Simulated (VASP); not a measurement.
# Se (R-3m) in VASP: further runs

Runs on Se. Level: r2SCAN. Tasks: relaxation of cell and atoms, single point.

Program: VASP 6.6.1. These are calculated values, not measurements. Logs are shortened: lines on timing, memory, paths and dates and some standing lists are left out, and cuts for length are marked.

## Step 1: The cell of the first run

The structure is trigonal, space group R-3m (No. 166). The conventional cell has a = 3.881 Å, b = 3.881 Å, c = 2.775 Å, α = 90.00°, β = 90.00°, γ = 120.00°. Within 3.2 Å of Se (site symmetry -3m) lie 14 Se at 2.42 to 2.91 Å.

## Step 2: Relaxation of cell and atoms, r2SCAN, target pressure 125 GPa, at which the enthalpy is minimised

Contents of POSCAR:

```
Se
1.0
    1.9404854027      1.1203397696      0.9249914037
   -1.9404854027      1.1203397696      0.9249914037
    0.0000000000     -2.2406795392      0.9249914037
Se
1
Direct
    0.0000000000      0.0000000000      0.0000000000
```

Contents of INCAR.step1:

```
ALGO = Normal
EDIFF = 1E-5
EDIFFG = -0.005
ENCUT = 550
GGA = PE
GGA_COMPAT = F
IBRION = 2
ISIF = 3
ISMEAR = 0
LASPH = T
LCHARG = F
LREAL = F
LWAVE = T
NELM = 120
NELMIN = 4
NSW = 100
PREC = Accurate
SIGMA = 0.1
```

Contents of INCAR.step2:

```
ALGO = Normal
EDIFF = 1E-7
EDIFFG = -0.05
ENCUT = 550
GGA_COMPAT = F
IBRION = 2
ISIF = 3
ISMEAR = 0
ISTART = 1
LASPH = T
LCHARG = F
LMIXTAU = T
LREAL = F
LWAVE = F
METAGGA = R2SCAN
NELM = 120
NELMIN = 4
NSW = 80
PREC = Accurate
PSTRESS = 1250.0
SIGMA = 0.1
```

Contents of KPOINTS:

```
k-points
0
Gamma
  9 9 9
```

Potentials or basis: VASP PAW PBE potentials, release 64 (Se).

On the command line:

```bash
cat potpaw_PBE.64/Se/POTCAR > POTCAR
cp INCAR.step1 INCAR
mpirun -np 1 vasp_std > vasp.out
cp INCAR.step2 INCAR
mpirun -np 1 vasp_std > vasp.out
```

OUTCAR:

```text
EDIFF = 1E-7
   EDIFFG = -0.05
   ENCUT = 550
   IBRION = 2
   ISIF = 3
   ISMEAR = 0
   ISTART = 1
   LASPH = T
   LREAL = F
   METAGGA = R2SCAN
   NELM = 120
   NELMIN = 4
   NSW = 80
   PREC = Accurate
   PSTRESS = 1250.0

 ion  position               nearest neighbor table
   1  0.000  0.000  0.000-

  LATTYP: Found a trigonal (rhomboedric) cell.
 ALAT       =     2.4240985736
 COS(alpha) =    -0.2815932279

  Lattice vectors:

 A1 = (   1.9404854027,   1.1203397696,   0.9249914037)
 A2 = (  -1.9404854027,   1.1203397696,   0.9249914037)
 A3 = (   0.0000000000,  -2.2406795392,   0.9249914037)

Analysis of symmetry for initial positions (statically):
=====================================================================
 Subroutine PRICEL returns:
 Original cell was already a primitive cell.

 Routine SETGRP: Setting up the symmetry group for a
 trigonal (rhombohedral) supercell.

 Subroutine GETGRP returns: Found 12 space group operations
 (whereof 12 operations were pure point group operations)
 out of a pool of 12 trial point group operations.

The static configuration has the point symmetry D_3d.

Analysis of symmetry for dynamics (positions and initial velocities):
=====================================================================
 Subroutine PRICEL returns:
 Original cell was already a primitive cell.

 Routine SETGRP: Setting up the symmetry group for a
 trigonal (rhombohedral) supercell.

 Subroutine GETGRP returns: Found 12 space group operations
 (whereof 12 operations were pure point group operations)
 out of a pool of 12 trial point group operations.

The dynamic configuration has the point symmetry D_3d.

 Subroutine INISYM returns: Found 12 space group operations
 (whereof 12 operations are pure point group operations),
 and found     1 'primitive' translations

----------------------------------------------------------------------------------------

                                     Primitive cell

  volume of cell :      12.0656

  direct lattice vectors                    reciprocal lattice vectors
     1.940485403  1.120339770  0.924991404     0.257667488  0.148764394  0.360363709
    -1.940485403  1.120339770  0.924991404    -0.257667488  0.148764394  0.360363709
     0.000000000 -2.240679539  0.924991404     0.000000000 -0.297528788  0.360363709

  length of vectors
     2.424098574  2.424098574  2.424098574     0.467317218  0.467317218  0.467317218

  position of ions in fractional coordinates (direct lattice)
     0.000000000  0.000000000  0.000000000

  ion indices of the primitive-cell ions
   primitive index   ion index
                 1           1

----------------------------------------------------------------------------------------

 KPOINTS: k-points

Automatic generation of k-mesh.
 Grid dimensions read from file:
 generate k-points for:    9    9    9

 Generating k-lattice:

  Cartesian coordinates                     Fractional coordinates (reciprocal lattice)
     0.028629721  0.016529377  0.040040412     0.111111111  0.000000000  0.000000000
    -0.028629721  0.016529377  0.040040412     0.000000000  0.111111111  0.000000000
     0.000000000 -0.033058754  0.040040412     0.000000000  0.000000000  0.111111111

  Length of vectors
     0.051924135  0.051924135  0.051924135

  Shift w.r.t. Gamma in fractional coordinates (k-lattice)
     0.000000000  0.000000000  0.000000000

 Subroutine IBZKPT returns following result:
 ===========================================

 Found     85 irreducible k-points:

 Following reciprocal coordinates:
            Coordinates               Weight
  0.000000  0.000000  0.000000      1.000000
  0.111111  0.000000 -0.000000      6.000000
  0.222222  0.000000  0.000000      6.000000
  0.333333 -0.000000 -0.000000      6.000000
  0.444444  0.000000  0.000000      6.000000
  0.111111  0.111111 -0.000000      6.000000
[... 16 lines left out ...]
 -0.333333  0.333333  0.000000      6.000000
  0.444444  0.444444  0.000000      6.000000
 [... further k-points ...]
   k-points           NKPTS =     85   k-points in BZ     NKDIM =     85   number of bands    NBANDS=      7
   number of dos      NEDOS =    301   number of ions     NIONS =      1
   total plane-waves  NPLWV =   8000
   dimension x,y,z NGX =    20 NGY =   20 NGZ =   20
   dimension x,y,z NGXF=    40 NGYF=   40 NGZF=   40
   ions per type =               1
   NGX,Y,Z   is equivalent  to a cutoff of  13.72, 13.72, 13.72 a.u.
   NGXF,Y,Z  is equivalent  to a cutoff of  27.43, 27.43, 27.43 a.u.
 SYSTEM =  unknown system
   PREC   = accura    normal or accurate (medium, high low for compatibility)
   ISTART =      1    job   : 0-new  1-cont  2-samecut
   ICHARG =      0    charge: 1-file 2-atom 10-const
   ISPIN  =      1    spin polarized calculation?
   LNONCOLLINEAR =      F non collinear calculations
   LSORBIT =      F    spin-orbit coupling
   LASPH  =      T    aspherical Exc in radial PAW
   ENCUT  =  550.0 eV  40.42 Ry    6.36 a.u.   4.64  4.64  4.64*2*pi/ulx,y,z
   NELM   =    120;   NELMIN=  4; NELMDL=  0     # of ELM steps
   EDIFF  = 0.1E-06   stopping-criterion for ELM
   LREAL  =      F    real-space projection
   EDIFFG = -.5E-01   stopping-criterion for IOM
   NSW    =     80    number of steps for IOM
   IBRION =      2    ionic relax: 0-MD 1-quasi-New 2-CG
   NFREE  =      1    steps in history (QN), initial steepest desc. (CG)
   ISIF   =      3    stress and relaxation
   ISYM   =      2    0-nonsym 1-usesym 2-fastsym
   POTIM  = 0.5000    time-step for ionic-motion
   TEBEG  =    0.0;   TEEND  =   0.0 temperature during run
   PSTRESS= 1250.0 pullay stress
   NELECT =       6.0000    total number of electrons
   NUPDOWN=      -1.0000    fix difference up-down
   EMIN   =  10.00;   EMAX   =-10.00  energy-range for DOS
   EFERMI =   0.00;   METHOD = LEGACY
   ISMEAR =     0;   SIGMA  =   0.10  broadening in eV -4-tet -1-fermi 0-gaus
   EFERMI_NEDOS =   21; number of points for ismear=-14 and -15
   IALGO  =     38    algorithm
   IMIX   =      4    mixing-type and parameters
     AMIX     =   0.40;   BMIX     =  1.00
     AMIX_MAG =   1.60;   BMIX_MAG =  1.00
  volume/ion in A,a.u.               =      12.07        81.42
  Fermi-wavevector in a.u.,A,eV,Ry     =   1.297007  2.450987 22.888080  1.682226
  Thomas-Fermi vector in A             =   2.428427
   LORBIT       =      0    0 simple, 1 ext, 2 COOP (PROOUT), +10 PAW based schemes
   METAGGA = R2SCAN    functional components
   LHFCALC =     F    Hartree Fock is set to
   AEXX    =    0.0000 exact exchange contribution
   IVDW    =     0    specifies the selected vdW correction
   LEPSILON=     F    determine dielectric tensor
   LRPA    =     F    only Hartree local field effects (RPA)
 conjugate gradient relaxation of ions
 non-spin polarized calculation
 Gauss-broadening in eV      SIGMA  =   0.10
  energy-cutoff  :      550.00
  volume of cell :       12.07
 maximum number of plane-waves:       368
   NGX =  9   NGY =  9   NGZ =  9

--------------------------------------- Ionic step        1  -------------------------------------------

 number of electron       5.9999999 magnetization

 Free energy of the ion-electron system (eV)
  ---------------------------------------------------
  ext. energy  EPLUGINS =         0.00000000
  ---------------------------------------------------
  free energy    TOTEN  =       -11.57896429 eV

  energy without entropy =      -11.57652810  energy(sigma->0) =      -11.57774620

------------------------ aborting loop because EDIFF is reached ----------------------------------------

  FORCE on cell =-STRESS in cart. coord.  units (eV):
  Direction    XX          YY          ZZ          XY          YZ          ZX
  --------------------------------------------------------------------------------------
  -------------------------------------------------------------------------------------
  Total        9.4704536      9.4704536      9.4722611      0.0000000     -0.0000000      0.0000000
  in kB     1257.5703336   1257.5703336   1257.8103531      0.0000000     -0.0000000      0.0000000
  external PRESSURE =       7.6503401 kB  Pullay stress =    1250.0000000 kB
[... 59 lines left out ...]
  enthalpy is  TOTEN    =        -2.1646858068 eV   P V=        9.4921526851

--------------------------------------- Ionic step        3  -------------------------------------------

 number of electron       5.9999999 magnetization

 Free energy of the ion-electron system (eV)
  ---------------------------------------------------
  ext. energy  EPLUGINS =         0.00000000
  ---------------------------------------------------
  free energy    TOTEN  =       -11.59310780 eV

  energy without entropy =      -11.59063777  energy(sigma->0) =      -11.59187278

 E-fermi :  13.4771     XC(G=0): -13.8686

 val. band max:       13.4557029854   @ k =  -0.2222   0.2222   0.0000
 cond. band min:      13.4966405659   @ k =  -0.1111   0.4444   0.1111
 fundamental gap:      0.0409375806
 Fermi energy:        13.4771365986

 k-point     1 :       0.0000    0.0000    0.0000
  band No.  band energies     occupation
      1     -10.1023      2.00000
      2      18.1085      0.00000
      3      20.8321      0.00000
      4      20.8321      0.00000
      5      25.5241      0.00000
      6      25.5241      0.00000
      7      28.7924      0.00000
[... 221 lines left out ...]
 k-point    24 :       0.4444    0.4444    0.0000
  band No.  band energies     occupation
      1      -0.7155      2.00000
      2       1.5183      2.00000
      3       8.9430      2.00000
      4      17.9340      0.00000
      5      21.1117      0.00000
      6      25.0680      0.00000
      7      33.5867      0.00000

 [... further k-points ...]

------------------------ aborting loop because EDIFF is reached ----------------------------------------

  FORCE on cell =-STRESS in cart. coord.  units (eV):
  Direction    XX          YY          ZZ          XY          YZ          ZX
  --------------------------------------------------------------------------------------
  -------------------------------------------------------------------------------------
  Total        9.4253911      9.4253911      9.4346748      0.0000000      0.0000000      0.0000000
  in kB     1249.7143850   1249.7143850   1250.9453129      0.0000000      0.0000000      0.0000000
  external PRESSURE =       0.1246943 kB  Pullay stress =    1250.0000000 kB
[... 16 lines left out ...]
  FREE ENERGIE OF THE ION-ELECTRON SYSTEM (eV)
  ---------------------------------------------------
  free  energy   TOTEN  =       -11.5931077951 eV

  energy  without entropy=      -11.5906377665  energy(sigma->0) =      -11.59187278

  enthalpy is  TOTEN    =        -2.1655626262 eV   P V=        9.4275451689

 reached required accuracy - stopping structural energy minimisation
```

Wall time 3.8 min (1 thread of Intel Xeon 8481C, shared host); peak memory 0.13 GiB.

What came out:

```yaml
Free_energy: -11.5931 eV
Relaxed_volume: 12.08 Å³/atom
Relaxed_cell: a = 2.425 Å, b = 2.425 Å, c = 2.425 Å, α = 106.35°, β = 106.35°, γ = 106.35°
Space_group_after_relaxing_to_0.1_Å: R-3m (No. 166)
Energy_change_on_relaxing_the_run_minimises_the_enthalpy: -14.1 meV/atom
Ionic_steps: 3
Pressure_after_relaxing: 125.0 GPa
Band_gap_on_the_k_mesh: zero (bands 3 and 4 overlap by 13.76 eV)
```

The path:
```
step  energy change (eV)  largest force (eV/Å)  pressure (GPa)  volume (Å³)
   1              0.0000                0.0000          125.77        12.07
   2             -0.0779                0.0000          121.65        12.17
   3             -0.0141                0.0000          125.01        12.08
```

Final structure:
```
CELL_PARAMETERS angstrom
1.94144 1.12089 0.92546
-1.94144 1.12089 0.92546
0.00000 -2.24179 0.92546
ATOMIC_POSITIONS crystal
Se 0.00000 0.00000 0.00000
```

Caveat: the cell is relaxed towards a set pressure, so the run minimises the enthalpy, not the energy; the PAW data sets were made with another functional, which shifts forces and pressure a little.

## Step 3: Relaxation of cell and atoms, r2SCAN

This run uses another cell than the first one, of 11.32 Å³/atom.

Contents of POSCAR:

```
Se
1.0
    1.9250000000      1.1113992682      0.8816666667
   -1.9250000000      1.1113992682      0.8816666667
    0.0000000000     -2.2227985364      0.8816666667
Se
1
Direct
    0.0000000000      0.0000000000      0.0000000000
```

Contents of INCAR.step1:

```
PREC = Accurate ; ENCUT = 550
ISMEAR = 0 ; SIGMA = 0.1
LREAL = F ; LASPH = T
NELM = 120 ; GGA = PE
ALGO = Normal ; EDIFF = 1E-5
LWAVE = T ; LCHARG = F
GGA_COMPAT = F ; IBRION = 2
ISIF = 3 ; EDIFFG = -0.005
NELMIN = 4 ; NSW = 100
```

Contents of INCAR.step2:

```
PREC = Accurate ; ENCUT = 550
EDIFF = 1E-7 ; ISMEAR = 0
SIGMA = 0.1 ; LREAL = F
LASPH = T ; NELM = 120
ALGO = Normal ; ISIF = 3
LWAVE = F ; LCHARG = F
METAGGA = R2SCAN ; LMIXTAU = T
IBRION = 2 ; NSW = 100
EDIFFG = -0.05 ; ISTART = 1
GGA_COMPAT = F ; NELMIN = 4
```

Contents of KPOINTS:

```
Automatic mesh
0
Gamma
  9 9 9
```

Potentials or basis: VASP PAW PBE potentials, release 64 (Se).

On the command line:

```bash
cat potpaw_PBE.64/Se/POTCAR > POTCAR
cp INCAR.step1 INCAR
mpirun -np 1 vasp_std > vasp.out
cp INCAR.step2 INCAR
mpirun -np 1 vasp_std > vasp.out
```

It took 10 min on 1 thread of Intel Xeon (Emerald Rapids), shared host; peak memory 0.12 GiB.

It converged, with:

```yaml
Free_energy: -14.0455 eV
Relaxed_volume: 22.34 Å³/atom
Relaxed_cell: a = 2.819 Å, b = 2.819 Å, c = 2.819 Å, α = 92.45°, β = 92.45°, γ = 92.45°
Space_group_after_relaxing_to_0.1_Å: R-3m (No. 166)
Energy_gained_by_relaxing: 3145.8 meV/atom
Ionic_steps: 25
Pressure_after_relaxing: -0.3 GPa
Band_gap_on_the_k_mesh: zero (bands 3 and 4 overlap by 5.89 eV)
```

Step by step:
| step | energy change (eV) | largest force (eV/Å) | pressure (GPa) | volume (Å³) |
| --- | --- | --- | --- | --- |
| 1 | 0.0000 | 0.0000 | 161.06 | 11.32 |
| 2 | -1.4313 | 0.0000 | -9.44 | 42.05 |
| 3 | -2.7257 | 0.0000 | -3.36 | 21.62 |
| 4 | -2.7333 | 0.0000 | -2.02 | 21.16 |
| 5 | -2.7369 | 0.0000 | -0.04 | 20.56 |
| 6 | -2.7365 | 0.0000 | -0.81 | 20.78 |
| 7 | -2.8138 | 0.0000 | -0.66 | 20.82 |
| 8 | -3.0374 | 0.0000 | 2.45 | 20.66 |
| 9 | -3.0077 | 0.0000 | 16.14 | 19.22 |
| 10 | -3.0232 | 0.0000 | 14.82 | 19.40 |
| 11 | -3.0628 | 0.0000 | 10.99 | 19.90 |
| 12 | -3.0830 | 0.0000 | 3.80 | 20.83 |
| 13 | -3.0852 | 0.0000 | 5.44 | 20.61 |
| 14 | -3.0852 | 0.0000 | 4.95 | 20.67 |
| 15 | -3.0899 | 0.0000 | 5.07 | 20.71 |
| 16 | -3.1032 | 0.0000 | 5.30 | 20.82 |
| 17 | -3.1192 | 0.0000 | 5.14 | 21.00 |
| 18 | -3.1286 | 0.0000 | 4.07 | 21.14 |
| 19 | -3.1402 | 0.0000 | 1.51 | 21.77 |
| 20 | -3.1428 | 0.0000 | -0.42 | 22.31 |
| 21 | -3.1428 | 0.0000 | -0.25 | 22.26 |
| 22 | -3.1435 | 0.0000 | -0.26 | 22.27 |
| 23 | -3.1451 | 0.0000 | -0.29 | 22.31 |
| 24 | -3.1455 | 0.0000 | -0.35 | 22.36 |
| 25 | -3.1458 | 0.0000 | -0.34 | 22.34 |

Final structure:
```
CELL_PARAMETERS angstrom
2.03553 1.17522 1.55665
-2.03553 1.17522 1.55665
0.00000 -2.35043 1.55665
ATOMIC_POSITIONS crystal
Se 0.00000 0.00000 0.00000
```

Levels at points of the mesh, in eV from the Fermi level:
```tsv
k point	band 1	band 2	band 3	band 4	band 5	band 6	band 7
(0.00, 0.00, 0.00)	-16.88	1.21	1.58	1.58	8.20	8.20	8.75
```

Caveat: the volume moved by over 15 % at a fixed basis, so the end points are rough; the PAW data sets were made with another functional, which shifts forces and pressure a little. Zero-point motion and thermal expansion aren't in these numbers.

## Step 4: Single point, r2SCAN

This run uses another cell than the first one, of 11.32 Å³/atom.

POSCAR is that of step 3.

Contents of INCAR.step1:

```
  PREC = Accurate
  ENCUT = 550
  ISMEAR = 0
  SIGMA = 0.1
  LREAL = F
  LASPH = T
  NELM = 120
  NBANDS = 9
  GGA = PE
  ALGO = Normal
  EDIFF = 1E-5
  LWAVE = T
  LCHARG = F
  GGA_COMPAT = F
```

Contents of INCAR.step2:

```
  PREC = Accurate
  ENCUT = 550
  EDIFF = 1E-6
  ISMEAR = 0
  SIGMA = 0.1
  LREAL = F
  LASPH = T
  NELM = 120
  ALGO = Normal
  ISIF = 2
  LWAVE = F
  LCHARG = T
  METAGGA = R2SCAN
  LMIXTAU = T
  LELF = T
  LVHAR = T
  NBANDS = 9
  ISTART = 1
  GGA_COMPAT = F
```

KPOINTS is that of step 3.

On the command line:

```bash
cat potpaw_PBE.64/Se/POTCAR > POTCAR
cp INCAR.step1 INCAR
mpirun -np 1 vasp_std > vasp.out
cp INCAR.step2 INCAR
mpirun -np 1 vasp_std > vasp.out
```

Wall time 45 s (1 thread of Intel Xeon (Emerald Rapids), shared host); peak memory 0.12 GiB.

It converged, with:

```yaml
Free_energy: -10.8997 eV
Pressure: 161.1 GPa
Band_gap_on_the_k_mesh: zero (bands 3 and 4 overlap by 15.20 eV)
```

Stress tensor (GPa, compression positive):
```
158.47   0.00   0.00
  0.00 158.47   0.00
  0.00   0.00 166.24
```

Levels at points of the mesh, in eV from the Fermi level:
```csv
k point,band 1,band 2,band 3,band 4,band 5,band 6,band 7,band 8
"(0.00, 0.00, 0.00)",-24.59,5.76,8.24,8.24,12.92,12.92,15.61,19.81
```

Caveat: the stress differs along the axes, from 158 to 166 GPa; the PAW data sets were made with another functional, which shifts forces and pressure a little.

(Continued in part 2 of 2.)

The gap in the log of VASP goes by the Fermi energy; the results here count the filled bands.